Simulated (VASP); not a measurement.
# Li2H (P1) in VASP: single point with PBE

Aim: the single point of Li2H with PBE.

Program: VASP 6.6.1. These are calculated values, not measurements. Logs are shortened: lines on timing, memory, paths and dates and some standing lists are left out, and cuts for length are marked.

### Step 1. The cell of the first run

The typed cell holds 3 atoms: a = 2.795 Å, b = 2.819 Å, c = 5.309 Å, α = 103.55°, β = 90.40°, γ = 119.69°.

### Step 2. Single point, PBE

The input, INCAR:

```
SYSTEM = Li2H
PREC = Accurate
ENCUT = 750
EDIFF = 1E-6
ISMEAR = 0
SIGMA = 0.1
LREAL = .FALSE.
LASPH = .TRUE.
NELM = 120
ALGO = Normal
ISIF = 2
LWAVE = .FALSE.
LCHARG = .TRUE.
GGA = PE
LELF = .TRUE.
LVHAR = .TRUE.
NBANDS = 10
GGA_COMPAT = .FALSE.
```

The input, KPOINTS:

```
regular mesh
0
G
  8 8 4
  0 0 0
```

The input, POSCAR:

```
Li2H
1.0
    2.7952323679      0.0000000000      0.0000000000
   -1.3961371334      2.4489894027      0.0000000000
   -0.0367619199     -1.4529343951      5.1057816064
Li H
2 1
Direct
    0.0833279244      0.1630828710      0.2447046633
    0.9168538645      0.8365867504      0.7550635337
    0.6664848777      0.3336637119      0.0002318030
```

Potentials or basis: VASP PAW PBE potentials, release 64 (Li_sv, H).

Run with:

```
$ cat potpaw_PBE.64/Li_sv/POTCAR potpaw_PBE.64/H/POTCAR > POTCAR
$ mpirun -np 1 vasp_std > vasp.out
```

OUTCAR:

```text
SYSTEM = Li2H
   PREC = Accurate
   ENCUT = 750
   EDIFF = 1E-6
   ISMEAR = 0
   LREAL = .FALSE.
   LASPH = .TRUE.
   NELM = 120
   ISIF = 2
   GGA = PE

 ion  position               nearest neighbor table
   1  0.083  0.163  0.245-   2 2.50
   2  0.917  0.837  0.755-   1 2.50
   3  0.666  0.334  0.000-

  LATTYP: Found a triclinic cell.
 ALAT       =     2.8204638926
 B/A-ratio  =     0.9910541224
 C/A-ratio  =     1.8821773805
 COS(alpha) =     0.0069249571
 COS(beta)  =     0.2410815529
 COS(gamma) =     0.4960514609

  Lattice vectors:

 A1 = (   1.3990952345,   2.4489894027,   0.0000000000)
 A2 = (   2.7952323679,   0.0000000000,   0.0000000000)
 A3 = (   0.0367619199,   1.4529343951,  -5.1057816064)

Analysis of symmetry for initial positions (statically):
=====================================================================
 Subroutine PRICEL returns:
 Original cell was already a primitive cell.

 Routine SETGRP: Setting up the symmetry group for a
 triclinic supercell.

 Subroutine GETGRP returns: Found  1 space group operations
 (whereof  1 operations were pure point group operations)
 out of a pool of  2 trial point group operations.

The static configuration has the point symmetry C_1 .

Analysis of symmetry for dynamics (positions and initial velocities):
=====================================================================
 Subroutine PRICEL returns:
 Original cell was already a primitive cell.

 Routine SETGRP: Setting up the symmetry group for a
 triclinic supercell.

 Subroutine GETGRP returns: Found  1 space group operations
 (whereof  1 operations were pure point group operations)
 out of a pool of  2 trial point group operations.

The dynamic configuration has the point symmetry C_1 .

 Subroutine INISYM returns: Found  1 space group operations
 (whereof  1 operations are pure point group operations),
 and found     1 'primitive' translations

----------------------------------------------------------------------------------------

                                     Primitive cell

  volume of cell :      34.9516

  direct lattice vectors                    reciprocal lattice vectors
     2.795232368  0.000000000  0.000000000     0.357752011  0.203949787  0.060613112
    -1.396137133  2.448989403  0.000000000     0.000000000  0.408331698  0.116197521
    -0.036761920 -1.452934395  5.105781606     0.000000000  0.000000000  0.195856399

  length of vectors
     2.795232368  2.818997692  5.308613341     0.416240274  0.424542859  0.195856399

  position of ions in fractional coordinates (direct lattice)
     0.083327924  0.163082871  0.244704663
     0.916853864  0.836586750  0.755063534
     0.666484878  0.333663712  0.000231803

  ion indices of the primitive-cell ions
   primitive index   ion index
                 1           1
                 2           2
                 3           3

----------------------------------------------------------------------------------------

 KPOINTS: regular mesh

Automatic generation of k-mesh.
 Grid dimensions read from file:
 generate k-points for:    8    8    4

 Generating k-lattice:

  Cartesian coordinates                     Fractional coordinates (reciprocal lattice)
     0.044719001  0.025493723  0.007576639     0.125000000  0.000000000  0.000000000
     0.000000000  0.051041462  0.014524690     0.000000000  0.125000000  0.000000000
     0.000000000  0.000000000  0.048964100     0.000000000  0.000000000  0.250000000

  Length of vectors
     0.052030034  0.053067857  0.048964100

  Shift w.r.t. Gamma in fractional coordinates (k-lattice)
     0.000000000  0.000000000  0.000000000

 Subroutine IBZKPT returns following result:
 ===========================================

 Found    132 irreducible k-points:

 Following reciprocal coordinates:
            Coordinates               Weight
  0.000000  0.000000  0.000000      1.000000
  0.125000  0.000000  0.000000      2.000000
  0.250000  0.000000  0.000000      2.000000
  0.375000  0.000000 -0.000000      2.000000
  0.500000  0.000000  0.000000      1.000000
  0.000000  0.125000 -0.000000      2.000000
[... 16 lines left out ...]
  0.125000  0.375000 -0.000000      2.000000
  0.250000  0.375000 -0.000000      2.000000
 [... further k-points ...]
   k-points           NKPTS =    132   k-points in BZ     NKDIM =    132   number of bands    NBANDS=     10
   number of dos      NEDOS =    301   number of ions     NIONS =      3
   total plane-waves  NPLWV =  37632
   dimension x,y,z NGX =    28 NGY =   28 NGZ =   48
   dimension x,y,z NGXF=    56 NGYF=   56 NGZF=   96
   ions per type =               2   1
   NGX,Y,Z   is equivalent  to a cutoff of  16.65, 16.51, 15.03 a.u.
   NGXF,Y,Z  is equivalent  to a cutoff of  33.31, 33.03, 30.06 a.u.
 SYSTEM =  Li2H
   PREC   = accura    normal or accurate (medium, high low for compatibility)
   ISTART =      0    job   : 0-new  1-cont  2-samecut
   ICHARG =      2    charge: 1-file 2-atom 10-const
   ISPIN  =      1    spin polarized calculation?
   LNONCOLLINEAR =      F non collinear calculations
   LSORBIT =      F    spin-orbit coupling
   LASPH  =      T    aspherical Exc in radial PAW
   ENCUT  =  750.0 eV  55.12 Ry    7.42 a.u.   6.24  6.29 11.85*2*pi/ulx,y,z
   NELM   =    120;   NELMIN=  2; NELMDL= -5     # of ELM steps
   EDIFF  = 0.1E-05   stopping-criterion for ELM
   LREAL  =      F    real-space projection
   EDIFFG = 0.1E-04   stopping-criterion for IOM
   NSW    =      0    number of steps for IOM
   IBRION =     -1    ionic relax: 0-MD 1-quasi-New 2-CG
   NFREE  =      0    steps in history (QN), initial steepest desc. (CG)
   ISIF   =      2    stress and relaxation
   ISYM   =      2    0-nonsym 1-usesym 2-fastsym
   POTIM  = 0.5000    time-step for ionic-motion
   TEBEG  =    0.0;   TEEND  =   0.0 temperature during run
   PSTRESS=    0.0 pullay stress
   NELECT =       7.0000    total number of electrons
   NUPDOWN=      -1.0000    fix difference up-down
   EMIN   =  10.00;   EMAX   =-10.00  energy-range for DOS
   EFERMI =   0.00;   METHOD = LEGACY
   ISMEAR =     0;   SIGMA  =   0.10  broadening in eV -4-tet -1-fermi 0-gaus
   EFERMI_NEDOS =   21; number of points for ismear=-14 and -15
   IALGO  =     38    algorithm
   IMIX   =      4    mixing-type and parameters
     AMIX     =   0.40;   BMIX     =  1.00
     AMIX_MAG =   1.60;   BMIX_MAG =  1.00
  volume/ion in A,a.u.               =      11.65        78.62
  Fermi-wavevector in a.u.,A,eV,Ry     =   0.957823  1.810023 12.482318  0.917424
  Thomas-Fermi vector in A             =   2.086875
   LORBIT       =      0    0 simple, 1 ext, 2 COOP (PROOUT), +10 PAW based schemes
   GGA     = PE    functional components
   LHFCALC =     F    Hartree Fock is set to
   AEXX    =    0.0000 exact exchange contribution
   IVDW    =     0    specifies the selected vdW correction
   LEPSILON=     F    determine dielectric tensor
   LRPA    =     F    only Hartree local field effects (RPA)
 non-spin polarized calculation
 Gauss-broadening in eV      SIGMA  =   0.10
  energy-cutoff  :      750.00
  volume of cell :       34.95
 maximum number of plane-waves:      1646
 NGX is ok and might be reduce to    28

 number of electron       6.9999994 magnetization

 Free energy of the ion-electron system (eV)
  ---------------------------------------------------
  ext. energy  EPLUGINS =         0.00000000
  ---------------------------------------------------
  free energy    TOTEN  =        -7.79130806 eV

  energy without entropy =       -7.78921561  energy(sigma->0) =       -7.79026183

 E-fermi :   1.8767     XC(G=0):  -7.8376

 val. band max:        1.8628078869   @ k =  -0.2500  -0.1250   0.2500
 cond. band min:       1.9012077378   @ k =   0.0000   0.3750  -0.0000
 fundamental gap:      0.0383998509
 Fermi energy:         1.8766870838

 k-point     1 :       0.0000    0.0000    0.0000
  band No.  band energies     occupation
      1     -45.0252      2.00000
      2     -44.9888      2.00000
      3      -5.2787      2.00000
      4      -0.3414      2.00000
      5       3.6790      0.00000
      6      13.8159      0.00000
      7      14.8019      0.00000
      8      16.3716      0.00000
      9      16.4557      0.00000
     10      17.5699      0.00000

 k-point     2 :       0.1250    0.0000    0.0000
  band No.  band energies     occupation
      1     -45.0200      2.00000
      2     -44.9847      2.00000
      3      -4.9995      2.00000
      4      -0.0073      2.00000
      5       3.8449      0.00000
      6      11.8823      0.00000
      7      14.4790      0.00000
      8      14.9485      0.00000
      9      15.0643      0.00000
     10      16.4615      0.00000

 k-point     3 :       0.2500    0.0000    0.0000
  band No.  band energies     occupation
      1     -45.0073      2.00000
      2     -44.9750      2.00000
      3      -4.1935      2.00000
      4       0.9631      2.00000
      5       4.3336      0.00000
      6       8.2142      0.00000
      7      12.0613      0.00000
      8      13.4003      0.00000
      9      13.8403      0.00000
     10      14.7600      0.00000

 k-point     4 :       0.3750    0.0000   -0.0000
  band No.  band energies     occupation
      1     -44.9947      2.00000
      2     -44.9653      2.00000
      3      -3.0384      2.00000
      4       2.3754      0.00000
      5       4.4305      0.00000
      6       5.9314      0.00000
      7       9.0793      0.00000
      8      12.0997      0.00000
      9      12.3835      0.00000
     10      13.4920      0.00000

 k-point     5 :       0.5000    0.0000    0.0000
  band No.  band energies     occupation
      1     -44.9894      2.00000
      2     -44.9613      2.00000
      3      -2.3118      2.00000
      4       2.9169      0.00000
      5       3.8956      0.00000
      6       6.1310      0.00000
      7       7.6200      0.00000
      8      10.7722      0.00000
      9      12.0265      0.00000
     10      13.0634      0.00000

 k-point     6 :       0.0000    0.1250   -0.0000
  band No.  band energies     occupation
      1     -45.0199      2.00000
      2     -44.9852      2.00000
      3      -4.9999      2.00000
      4      -0.0608      2.00000
      5       3.9341      0.00000
      6      11.7963      0.00000
      7      14.0760      0.00000
      8      14.8577      0.00000
      9      15.3658      0.00000
     10      15.6500      0.00000
[... 183 lines left out ...]
 k-point    21 :      -0.1250    0.2500   -0.0000
  band No.  band energies     occupation
      1     -45.0109      2.00000
      2     -44.9786      2.00000
      3      -4.4542      2.00000
      4       0.5392      2.00000
      5       4.3597      0.00000
      6       9.4143      0.00000
      7      11.8794      0.00000
      8      13.0911      0.00000
      9      14.3230      0.00000
     10      15.2196      0.00000

 k-point    22 :       0.0000    0.3750   -0.0000
  band No.  band energies     occupation
      1     -44.9940      2.00000
      2     -44.9683      2.00000
      3      -3.0300      2.00000
      4       1.9012      0.72876
      5       4.4322      0.00000
      6       6.2172      0.00000
      7       9.1166      0.00000
      8      11.8394      0.00000
      9      12.5196      0.00000
     10      14.5813      0.00000

 k-point    23 :       0.1250    0.3750   -0.0000
  band No.  band energies     occupation
      1     -44.9887      2.00000
      2     -44.9644      2.00000
      3      -2.3385      2.00000
      4       2.6822      0.00000
      5       3.7938      0.00000
      6       6.0344      0.00000
      7       8.4192      0.00000
      8      10.1043      0.00000
      9      11.8390      0.00000
     10      13.3263      0.00000

 k-point    24 :       0.2500    0.3750   -0.0000
  band No.  band energies     occupation
      1     -44.9852      2.00000
      2     -44.9605      2.00000
      3      -1.7347      2.00000
      4       3.2400      0.00000
      5       4.1709      0.00000
      6       6.0358      0.00000
      7       6.7257      0.00000
      8       9.2776      0.00000
      9      10.8003      0.00000
     10      11.5597      0.00000

 [... further k-points ...]
[... 5 lines left out ...]
  --------------------------------------------------------------------------------------
  -------------------------------------------------------------------------------------
  Total       -0.0048515     -0.0682722     -0.0101338     -0.0032690     -0.0657002      0.0098027
  in kB       -0.2223901     -3.1295904     -0.4645318     -0.1498503     -3.0116905      0.4493563
  external PRESSURE =      -1.2721707 kB  Pullay stress =       0.0000000 kB

 VOLUME and BASIS-vectors are now :
 -----------------------------------------------------------------------------
  energy-cutoff  :      750.00
  volume of cell :       34.95
      direct lattice vectors                 reciprocal lattice vectors
     2.795232368  0.000000000  0.000000000     0.357752011  0.203949787  0.060613112
    -1.396137133  2.448989403  0.000000000     0.000000000  0.408331698  0.116197521
    -0.036761920 -1.452934395  5.105781606     0.000000000  0.000000000  0.195856399

 POSITION                                       TOTAL-FORCE (eV/Angst)
 -----------------------------------------------------------------------------------
     -0.00376      0.04385      1.24941        -0.000327     -0.001450     -0.009769
      1.36707      0.95173      3.85519         0.000285      0.007942      0.007370
      1.39713      0.81680      0.00118         0.000042     -0.006492      0.002399
 -----------------------------------------------------------------------------------
    total drift:                                0.000013     -0.000020     -0.000014

  FREE ENERGIE OF THE ION-ELECTRON SYSTEM (eV)
  ---------------------------------------------------
  free  energy   TOTEN  =        -7.7913080632 eV

  energy  without entropy=       -7.7892156065  energy(sigma->0) =       -7.79026183
```

It took 71 s on 1 thread of Intel Xeon 8481C, shared host; peak memory 0.22 GiB.

What came out:

```yaml
Free_energy: -7.7913 eV
Pressure: -0.1 GPa
Largest_force: 0.011 eV/Å
Band_gap_on_the_k_mesh: zero (an odd number of electrons rules out a gap without spin polarisation)
```

Forces on the atoms (eV/Å):
```
Li   0.000 -0.001 -0.010
Li   0.000  0.008  0.007
H    0.000 -0.006  0.002
```

Stress tensor (GPa, compression positive):
```
-0.02 -0.01  0.04
-0.01 -0.31 -0.30
 0.04 -0.30 -0.05
```

The gap in the log of VASP goes by the Fermi energy; the results here count the filled bands.